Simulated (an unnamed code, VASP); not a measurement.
**CdTe: VASP beside the unnamed code**

The input INCAR:

```
SYSTEM = CdTe
PREC     = Accurate       ! precision mode
ENCUT    = 450            ! plane-wave cutoff, eV
EDIFF    = 1E-7           ! SCF threshold, eV
ISMEAR   = 0              ! smearing method
SIGMA    = 0.02           ! smearing width, eV
LREAL    = .False.        ! projectors in reciprocal space
LASPH    = .True.         ! aspherical terms in the spheres
NELM     = 120            ! most SCF steps
ALGO     = Normal         ! electronic algorithm
ISIF     = 2              ! what is computed and relaxed
LWAVE    = .False.        ! write WAVECAR
LCHARG   = .False.        ! write CHGCAR
GGA      = PS             ! functional
IBRION   = 2              ! ionic algorithm
NSW      = 60             ! ionic steps
EDIFFG   = -0.002         ! ionic threshold
GGA_COMPAT= .False.      
NELMIN   = 4
```

File KPOINTS:

```
regular mesh
0
Gamma
  6 6 6
  0 0 0
```

File POSCAR:

```
CdTe
1.0
    0.0159954610      3.2617319251      3.2227306374
    3.2617319251      0.0159954610      3.2227306374
    3.2777273861      3.2777273861      0.0000000000
Cd Te
1 1
Direct
    0.0010834704      0.0010834704     -0.0010834704
    0.2489165296      0.2489165296      0.2510834704
```

Input for the unnamed code:

```yaml
crystal:
  lattice:
    - [0.015995461, 3.2617319251, 3.2227306374]
    - [3.2617319251, 0.015995461, 3.2227306374]
    - [3.2777273861, 3.2777273861, 0.0]
  atoms:
    - { symbol: Cd, position: [0.0010834704, 0.0010834704, -0.0010834704] }
    - { symbol: Te, position: [0.2489165296, 0.2489165296, 0.2510834704] }
basis:
  ecutwfc: 420
kpoints:
  mp_grid: { grid: [6, 6, 6] }
hamiltonian:
  xc: pbesol
  pseudopotentials: { kind: paw, paw: { folder: soft_1 } }
scf:
  occupations: { method: gaussian, width: 0.02 }
output:
  forces: true
  stress: true
  eigenvalues: true
relax:
  adjacent_minimum: "off"
  f_tol: 0.002
  max_steps: 40
```

Change from the starting cell: strained cell.

Alike in both runs: task relaxation of the atoms; functional PBEsol; k mesh 6 × 6 × 6; occupations gaussian, width 0.02 eV; no spin polarisation.

|  | VASP | unnamed code |
| --- | --- | --- |
| version | VASP 6.6.1 | unnamed code |
| potentials or method | VASP PAW PBE potentials, release 64 (Cd, Te) | scalar-relativistic, plane waves, PAW |
| plane-wave cutoff (eV) | 450 | 420 |
| valence electrons in the cell | 18 | 36 |

|  | VASP | unnamed code | unnamed code less VASP |
| --- | --- | --- | --- |
| gap on the k mesh at the Fermi level, each at its own relaxed structure (eV) | 0.61 | 0.61 | -0.004 |

VASP's potentials were made for PBE, not for PBEsol, and the unnamed code warns of the same on its side. VASP's potentials hold 18 valence electrons a cell and the unnamed code's 36, so a difference there can come from the potentials and not from the codes. The unnamed code's warnings: stress scf threshold loose.

Neither program's run includes spin-orbit coupling.

How long it took:

- unnamed code: 2.5 s of wall time on 4 threads of an Intel Xeon 6975P-C (Granite Rapids), started by `dft run input.yaml --threads 4 --pin off --max-ram 10240MiB --backend cpu --events-out ev --progress --plain --runs-dir out`.

Each run was timed once on a shared host, so it is rough. The unnamed code's time covers its whole relaxation, of 3 steps. The unnamed code was a development build. These times show the scale of the cost.
